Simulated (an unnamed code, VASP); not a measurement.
**Two plane-wave programs on Cu**

File INCAR:

```
PREC = Accurate ; ENCUT = 600
EDIFF = 1E-6 ; ISMEAR = 0
SIGMA = 0.1 ; LREAL = F
LASPH = T ; NELM = 80
ALGO = Normal ; ISIF = 3
LWAVE = F ; LCHARG = F
GGA = PS ; IBRION = 2
NSW = 90 ; EDIFFG = -0.04
```

The input KPOINTS:

```
regular mesh
0
Gamma
  6 6 4
```

Contents of POSCAR:

```
Cu
1.0
    2.3798099036     -1.5728722933      0.0000000000
    2.3798099036      1.5728722933      0.0000000000
    0.0000000000      0.0000000000      6.4161380723
Cu
4
Direct
    0.8500000000      0.1500000000      0.1170000000
    0.6500000000      0.3500000000      0.6170000000
    0.1500000000      0.8500000000      0.8830000000
    0.3500000000      0.6500000000      0.3830000000
```

Input for the unnamed code:

```yaml
crystal:
  lattice:
    - [2.3798099036, -1.5728722933, 0.0]
    - [2.3798099036, 1.5728722933, 0.0]
    - [0.0, 0.0, 6.4161380723]
  atoms:
    - { symbol: Cu, position: [0.85, 0.15, 0.117] }
    - { symbol: Cu, position: [0.65, 0.35, 0.617] }
    - { symbol: Cu, position: [0.15, 0.85, 0.883] }
    - { symbol: Cu, position: [0.35, 0.65, 0.383] }
basis:
  ecutwfc: 420
kpoints:
  mp_grid: { grid: [6, 6, 4] }
hamiltonian:
  xc: pbesol
scf:
  occupations: { method: gaussian, width: 0.1 }
  lower_state_search: "off"
output:
  forces: true
  stress: true
  eigenvalues: true
relax:
  adjacent_minimum: "off"
  f_tol: 0.04
  max_steps: 70
  cell: { stress_tol: 0.4 }
```

Alike in both runs: task relaxation of cell and atoms; functional PBEsol; k mesh 6 × 6 × 4; occupations gaussian, width 0.1 eV; no spin polarisation.

|  | VASP | unnamed code |
| --- | --- | --- |
| version | VASP 6.6.1 | unnamed code |
| potentials or method | VASP PAW PBE potentials, release 64 (Cu) | scalar-relativistic, plane waves, PAW |
| plane-wave cutoff (eV) | 600 | 420 |
| valence electrons in the cell | 44 | 76 |

|  | VASP | unnamed code | unnamed code less VASP |
| --- | --- | --- | --- |
| gap on the k mesh at the Fermi level, each at its own relaxed structure (eV) | none | none | - |
| relaxed volume (Å³/atom) | 11.37 | 11.36 | -0.009 |
| relaxed length of the cell vector where the two differ most in proportion (Å) | 7.222 | 6.953 | -0.2688 |

VASP's potentials were made for PBE, not for PBEsol. A gap of «none» marks a metal or a gap that the smearing closes. VASP's potentials hold 44 valence electrons a cell and the unnamed code's 76, so a difference there can come from the potentials and not from the codes.

The k mesh is coarse, so the values compare programs but aren't converged.
